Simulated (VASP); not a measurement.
Set up this calculation in VASP 6.6.1, as the native input.

| Quantity | Value |
| --- | --- |
| Task | single point |
| Functional | PBE |
| Potentials or basis | VASP PAW PBE potentials, release 64 (Mn_pv) |
| Cutoff | 520 eV |
| k mesh | 15 × 15 × 8 |
| Occupations | gaussian, width 0.05 eV |
| Spin | no spin polarisation |
| Dipole correction | no |
| Further INCAR settings | ALGO = Normal; EDIFF = 1e-06; NBANDS = 20 |

The structure of Mn lies in POSCAR:

```
Mn
1.0
    2.4836457705      0.0000000000      0.0000000000
   -1.2418228852      2.1509003313      0.0000000000
    0.0000000000      0.0000000000      4.0261950000
Mn
2
Direct
    0.6666666700      0.3333333300      0.7500000000
    0.3333333300      0.6666666700      0.2500000000
```

The input as run:

INCAR

```
SYSTEM = Mn
ALGO     = Normal         ! electronic algorithm
EDIFF    = 1E-6           ! SCF threshold, eV
ENCUT    = 520            ! plane-wave cutoff, eV
GGA      = PE             ! functional
ISIF     = 2              ! what is computed and relaxed
ISMEAR   = 0              ! smearing method
LASPH    = .True.         ! aspherical terms in the spheres
LCHARG   = .True.         ! write CHGCAR
LELF     = .True.         ! ELF
LREAL    = .False.        ! projectors in reciprocal space
LVHAR    = .True.       
LWAVE    = .False.        ! write WAVECAR
NBANDS   = 20             ! bands
NELM     = 80             ! most SCF steps
PREC     = Accurate       ! precision mode
SIGMA    = 0.05           ! smearing width, eV
```

KPOINTS

```
k-points
0
Gamma
  15 15 8
  0 0 0
```

Potentials or basis: VASP PAW PBE potentials, release 64 (Mn_pv).

Launch:

```console
$ cat potpaw_PBE.64/Mn_pv/POTCAR > POTCAR
$ mpirun -np 1 vasp_std > vasp.out
```

It gave:

```json
{"Pressure": "-1.4 GPa", "Band gap on the k mesh": "zero (band 13 reaches 11.23 eV, above the bottom of band 14 at 9.33 eV)"}
```

Caveat: the run has no spin polarisation.

It took 46 s on 1 thread of AMD EPYC 7R13, with other jobs on the host, peak memory 0.13 GiB.
